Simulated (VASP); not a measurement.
# TeAs2 in VASP: notebook, part 2 of 2

VASP 6.6.1. Earlier steps stand in the parts before.

## (3) Single point, PBE

INCAR reads:

```
SYSTEM = TeAs2
PREC = Accurate ; ENCUT = 520
EDIFF = 1E-7 ; ISMEAR = 0
SIGMA = 0.1 ; LREAL = .FALSE.
LASPH = .TRUE. ; NELM = 60
ALGO = Normal ; ISIF = 2
LWAVE = .FALSE. ; LCHARG = .FALSE.
GGA = PE ; NBANDS = 25
```

KPOINTS reads:

```
Automatic mesh
0
G
  4 4 4
  0 0 0
```

POSCAR reads:

```
TeAs2
1.0
   -3.5564540000      3.5564540000      2.9405160000
    3.5564540000     -3.5564540000      2.9405160000
    3.5564540000      3.5564540000     -2.9405160000
Te As
2 4
Direct
    0.7500000000      0.2500000000      0.5000000000
    0.0000000000      0.0000000000      0.0000000000
    0.3750000000      0.6250000000      0.2500000000
    0.3750000000      0.1250000000      0.7500000000
    0.3750000000      0.6250000000      0.7500000000
    0.8750000000      0.6250000000      0.2500000000
```

Potentials or basis: VASP PAW PBE potentials, release 64 (Te, As).

Command:

```console
cat potpaw_PBE.64/Te/POTCAR potpaw_PBE.64/As/POTCAR > POTCAR
mpirun -np 1 vasp_std > vasp.out
```

Wall time 34 s (1 thread of Intel Xeon 6975P-C (Granite Rapids), shared host); peak memory 0.32 GiB.

The run converged. Its results:

```yaml
Free_energy: -23.6352 eV
Pressure: -1.4 GPa
Band_gap_on_the_k_mesh: zero (band 16 reaches 5.94 eV, above the bottom of band 17 at 5.45 eV)
```

Stress tensor (GPa, compression positive):
```
-1.09  0.00  0.00
 0.00 -1.09  0.00
 0.00  0.00 -2.01
```

Levels at points of the mesh, in eV from the Fermi level:
| k point | band 13 | band 14 | band 15 | band 16 | band 17 | band 18 | band 19 | band 20 |
| --- | --- | --- | --- | --- | --- | --- | --- | --- |
| (0.00, 0.00, 0.00) | -2.75 | -2.03 | -2.03 | -0.66 | 1.75 | 3.08 | 3.08 | 3.97 |
| (0.50, 0.00, 0.00) | -1.53 | -0.79 | -0.24 | -0.22 | -0.06 | 0.20 | 1.44 | 1.68 |
| (0.50, 0.50, 0.00) | -1.01 | -1.01 | -0.94 | -0.94 | -0.16 | -0.16 | 2.05 | 2.05 |
| (0.50, 0.50, 0.50) | -0.63 | -0.63 | 0.19 | 0.19 | 0.26 | 0.26 | 0.80 | 0.80 |

Caveat: spin-orbit coupling is left out, which moves the levels of the heavy elements.

## (4) Single point, PBE

This run uses another cell than the first one, of 25.25 Å³/atom, 1.018 times its volume.

INCAR reads:

```
SYSTEM = TeAs2
  PREC = Accurate
  ENCUT = 520
  EDIFF = 1E-7
  ISMEAR = 0
  SIGMA = 0.1
  LREAL = .FALSE.
  LASPH = .TRUE.
  NELM = 100
  ALGO = Normal
  ISIF = 2
  LWAVE = .FALSE.
  LCHARG = .FALSE.
  GGA = PE
  NBANDS = 25
```

KPOINTS reads:

```
regular mesh
0
G
  1 1 1
  0 0 0
```

POSCAR reads:

```
TeAs2
1.0
   -3.5384250182      3.6113235512      2.9204786852
    3.6029591789     -3.6337322061      3.0256330610
    3.4839869243      3.5792941122     -2.9475811904
Te As
2 4
Direct
    0.7534941941      0.2489875637      0.5005901135
   -0.0037434029      0.0087942455      0.0005062483
    0.3766980008      0.6212238959      0.2529450446
    0.3567793491      0.1190369637      0.7438269195
    0.3730038209      0.6273384098      0.7633821795
    0.8700221555      0.6288698902      0.2490186865
```

Potentials or basis: VASP PAW PBE potentials, release 64 (Te, As).

Command:

```console
cat potpaw_PBE.64/Te/POTCAR potpaw_PBE.64/As/POTCAR > POTCAR
mpirun -np 1 vasp_gam > vasp.out
```

OUTCAR:

```text
SYSTEM = TeAs2
   PREC = Accurate
   ENCUT = 520
   EDIFF = 1E-7
   ISMEAR = 0
   LREAL = .FALSE.
   LASPH = .TRUE.
   NELM = 100
   ISIF = 2
   GGA = PE

 ion  position               nearest neighbor table
   1  0.753  0.249  0.501-   5 2.83   4 2.89   3 2.89   6 2.91
   2  0.996  0.009  0.001-   4 2.78   3 2.82   5 2.85   6 2.89
   3  0.377  0.621  0.253-   2 2.82   5 2.84   6 2.86   1 2.89
   4  0.357  0.119  0.744-   2 2.78   6 2.88   1 2.89
   5  0.373  0.627  0.763-   1 2.83   3 2.84   2 2.85
[... 215 lines left out ...]
  -------------------------------------------------------------------------------------
  Total      -11.1510827    -12.4347129    -20.7999708      1.1729967      1.1920957     -1.6685764
  in kB     -117.9457488   -131.5227917   -220.0026853     12.4068652     12.6088759    -17.6486445
  external PRESSURE =    -156.4904086 kB  Pullay stress =       0.0000000 kB

 VOLUME and BASIS-vectors are now :
 -----------------------------------------------------------------------------
  energy-cutoff  :      520.00
  volume of cell :      151.48
      direct lattice vectors                 reciprocal lattice vectors
    -3.538425018  3.611323551  2.920478685    -0.000785005  0.139700069  0.168712125
     3.602959179 -3.633732206  3.025633061     0.139281792  0.001682673  0.166671821
     3.483986924  3.579294112 -2.947581190     0.142192183  0.140142781 -0.001015091

 POSITION                                       TOTAL-FORCE (eV/Angst)
 -----------------------------------------------------------------------------------
     -0.02504      3.60812      1.47838         0.110028     -0.352645     -0.047834
     -3.49173      3.56766      2.93466        -0.030974      0.288525     -0.449167
      1.78658      0.00838      2.23416         0.458775     -0.081486      0.069152
      1.75793      3.51827     -0.79036        -0.143225      0.307345      0.308259
      3.60004      1.79983      0.73731        -0.170069     -0.401999      0.103279
      0.05486      1.74810      3.70961        -0.224535      0.240261      0.016310
 -----------------------------------------------------------------------------------
    total drift:                                0.000090      0.000033      0.000076

  FREE ENERGIE OF THE ION-ELECTRON SYSTEM (eV)
  ---------------------------------------------------
  free  energy   TOTEN  =       -33.8475863053 eV

  energy  without entropy=      -33.8475863053  energy(sigma->0) =      -33.84758631
```

stdout:

```text
POSCAR found type information on POSCAR TeAs
 POSCAR found :  2 types and       6 ions
 scaLAPACK will be used
 LDA part: xc-table for (Slater+PW92), standard interpolation
 POSCAR, INCAR and KPOINTS ok, starting setup
 FFT: planning ... GRIDC
 FFT: planning ... GRID_SOFT
 FFT: planning ... GRID
 WAVECAR not read
 entering main loop
```

Run time: 16 s. Hardware: 1 thread of Intel Xeon Platinum 8559C (Emerald Rapids), shared host; peak memory 0.28 GiB.

Results:

```
Free energy            : -33.8476 eV
Pressure               : -15.6 GPa
Largest force          : 0.535 eV/Å
Band gap on the k mesh : 1.95 eV
```

Forces on the atoms (eV/Å):
```
Te   0.110 -0.353 -0.048
Te  -0.031  0.289 -0.449
As   0.459 -0.081  0.069
As  -0.143  0.307  0.308
As  -0.170 -0.402  0.103
As  -0.225  0.240  0.016
```

Stress tensor (GPa, compression positive):
```
-11.79   1.24  -1.76
  1.24 -13.15   1.26
 -1.76   1.26 -22.00
```

Levels at points of the mesh, in eV from the valence-band top:
| k point | band 13 | band 14 | band 15 | band 16 | band 17 | band 18 | band 19 | band 20 |
| --- | --- | --- | --- | --- | --- | --- | --- | --- |
| (0.00, 0.00, 0.00) | -1.91 | -1.60 | -1.43 | 0.00 | 1.95 | 3.28 | 3.49 | 4.11 |

Caveat: the k points lie up to 1.38 Å⁻¹ apart; spin-orbit coupling is left out, which moves the levels of the heavy elements. Expect the measured gap to be larger: semilocal functionals such as PBE lack the derivative discontinuity.

## (5) Single point, PBE

This run uses another cell than the first one, of 25.25 Å³/atom, 1.018 times its volume.

INCAR reads:

```
SYSTEM = TeAs2
  PREC = Accurate
  ENCUT = 520
  EDIFF = 1E-6
  ISMEAR = 0
  SIGMA = 0.1
  LREAL = .False.
  LASPH = .True.
  NELM = 60
  ALGO = Normal
  ISIF = 2
  LWAVE = .False.
  LCHARG = .False.
  GGA = PE
  NBANDS = 25
```

KPOINTS reads:

```
Automatic mesh
0
Gamma
  2 2 2
  0 0 0
```

POSCAR is that of step 4.

Command:

```console
cat potpaw_PBE.64/Te/POTCAR potpaw_PBE.64/As/POTCAR > POTCAR
mpirun -np 1 vasp_std > vasp.out
```

Wall time 42 s (1 thread of Intel Xeon Platinum 8559C (Emerald Rapids), shared host); peak memory 0.3 GiB.

The run converged. Its results:

```yaml
Free_energy: -22.0524 eV
Pressure: -1.5 GPa
Largest_force: 1.374 eV/Å
Band_gap_on_the_k_mesh: zero (band 16 reaches 5.56 eV, above the bottom of band 17 at 5.18 eV)
```

Forces on the atoms (eV/Å):
```
Te  -0.027 -0.110  0.198
Te   0.093  0.090 -0.150
As  -0.855  0.004  1.076
As  -0.574 -0.533 -0.622
As   0.509  0.482 -0.622
As   0.854  0.068  0.119
```

Stress tensor (GPa, compression positive):
```
-0.98  0.28  0.34
 0.28 -0.05  0.26
 0.34  0.26 -3.54
```

Levels at points of the mesh, in eV from the Fermi level:
| k point | band 14 | band 15 | band 16 | band 17 | band 18 | band 19 |
| --- | --- | --- | --- | --- | --- | --- |
| (0.00, 0.00, 0.00) | -1.94 | -1.75 | -0.60 | 1.72 | 2.99 | 3.15 |
| (0.50, 0.00, 0.00) | -0.58 | -0.29 | 0.04 | 0.12 | 0.13 | 1.44 |
| (0.00, 0.50, 0.00) | -0.68 | -0.32 | -0.06 | 0.01 | 0.15 | 1.24 |
| (0.50, 0.50, 0.00) | -0.93 | -0.87 | -0.79 | -0.17 | 0.00 | 2.01 |
| (0.00, 0.00, 0.50) | -0.93 | -0.85 | -0.57 | -0.12 | 0.05 | 1.97 |
| (0.50, 0.00, 0.50) | -0.75 | -0.21 | -0.09 | 0.12 | 0.25 | 1.58 |
| (0.00, 0.50, 0.50) | -0.67 | -0.18 | -0.02 | 0.08 | 0.25 | 1.43 |
| (0.50, 0.50, 0.50) | -0.45 | 0.19 | 0.22 | 0.46 | 0.53 | 0.86 |

Caveat: the k points lie up to 0.69 Å⁻¹ apart; spin-orbit coupling is left out, which moves the levels of the heavy elements; forces of over 1 eV/Å act on the atoms, so gaps and moduli don't describe the material at rest.

## (6) Single point, PBE

This run uses another cell than the first one, of 25.25 Å³/atom, 1.018 times its volume.

INCAR reads:

```
SYSTEM = TeAs2
  PREC = Accurate
  ENCUT = 520
  EDIFF = 1E-6
  ISMEAR = 0
  SIGMA = 0.1
  LREAL = .FALSE.
  LASPH = .TRUE.
  NELM = 60
  ALGO = Normal
  ISIF = 2
  LWAVE = .FALSE.
  LCHARG = .FALSE.
  GGA = PE
  NBANDS = 25
```

KPOINTS reads:

```
regular mesh
0
G
  4 4 4
  0 0 0
```

POSCAR is that of step 5.

Potentials or basis: VASP PAW PBE potentials, release 64 (Te, As).

Command:

```console
cat potpaw_PBE.64/Te/POTCAR potpaw_PBE.64/As/POTCAR > POTCAR
mpirun -np 1 vasp_std > vasp.out
```

It took 1.9 min on 1 thread of Intel Xeon Platinum 8559C (Emerald Rapids), shared host; peak memory 0.37 GiB.

The run converged. Its results:

```
Free energy            : -23.5969 eV
Pressure               : -2.3 GPa
Largest force          : 0.502 eV/Å
Band gap on the k mesh : zero (band 16 reaches 5.70 eV, above the bottom of band 17 at 5.16 eV)
```

Forces on the atoms (eV/Å):
```
Te   0.060 -0.159  0.117
Te   0.083  0.109 -0.112
As  -0.229  0.036  0.446
As  -0.361 -0.281 -0.045
As   0.045  0.074 -0.345
As   0.402  0.221 -0.061
```

Stress tensor (GPa, compression positive):
```
-1.34  0.30 -0.73
 0.30 -1.86  0.52
-0.73  0.52 -3.59
```

Levels at points of the mesh, in eV from the Fermi level:
```
           k point  band 14  band 15  band 16  band 17  band 18  band 19
(0.00, 0.00, 0.00)    -2.05    -1.85    -0.68     1.60     2.88     3.07
(0.50, 0.00, 0.00)    -0.71    -0.44    -0.09     0.00     0.13     1.37
(0.00, 0.50, 0.00)    -0.80    -0.47    -0.20    -0.10     0.08     1.16
(0.50, 0.50, 0.00)    -1.04    -1.00    -0.85    -0.27    -0.10     1.93
(0.00, 0.00, 0.50)    -1.03    -0.95    -0.66    -0.22    -0.04     1.90
(0.50, 0.00, 0.50)    -0.84    -0.32    -0.24    -0.01     0.22     1.51
(0.00, 0.50, 0.50)    -0.80    -0.34    -0.16    -0.03     0.24     1.36
(0.50, 0.50, 0.50)    -0.61     0.06     0.07     0.31     0.40     0.74
```

Caveat: spin-orbit coupling is left out, which moves the levels of the heavy elements.

## (7) Summary

```tsv
cell	k mesh	gap on the mesh (eV)	pressure (GPa)	largest force (eV/Å)
a = 5.826 Å, angles 104.8, 104.8, 119.4°, 6 atoms	1 × 1 × 1	2.10	-15.3	-
a = 5.826 Å, angles 104.8, 104.8, 119.4°, 6 atoms	4 × 4 × 4	none	-1.4	-
a = 5.839, b = 5.945, c = 5.800 Å, angles 105.8, 103.7, 119.4°, 6 atoms	1 × 1 × 1	1.95	-15.6	0.53
a = 5.839, b = 5.945, c = 5.800 Å, angles 105.8, 103.7, 119.4°, 6 atoms	2 × 2 × 2	none	-1.5	1.37
a = 5.839, b = 5.945, c = 5.800 Å, angles 105.8, 103.7, 119.4°, 6 atoms	4 × 4 × 4	none	-2.3	0.50
```

Alike in all rows: task single point; level PBE; potentials or basis VASP PAW PBE potentials, release 64 (Te, As); no spin polarisation; cutoff (eV) 520; smearing gaussian 0.1 eV.

Caveats: some runs use coarse meshes; spin-orbit coupling is left out, which moves the levels of the heavy elements; forces of over 1 eV/Å act on the atoms, so gaps and moduli don't describe the material at rest (some runs).

Total energies depend on the potentials used, so only differences within one code and one set of settings carry meaning.
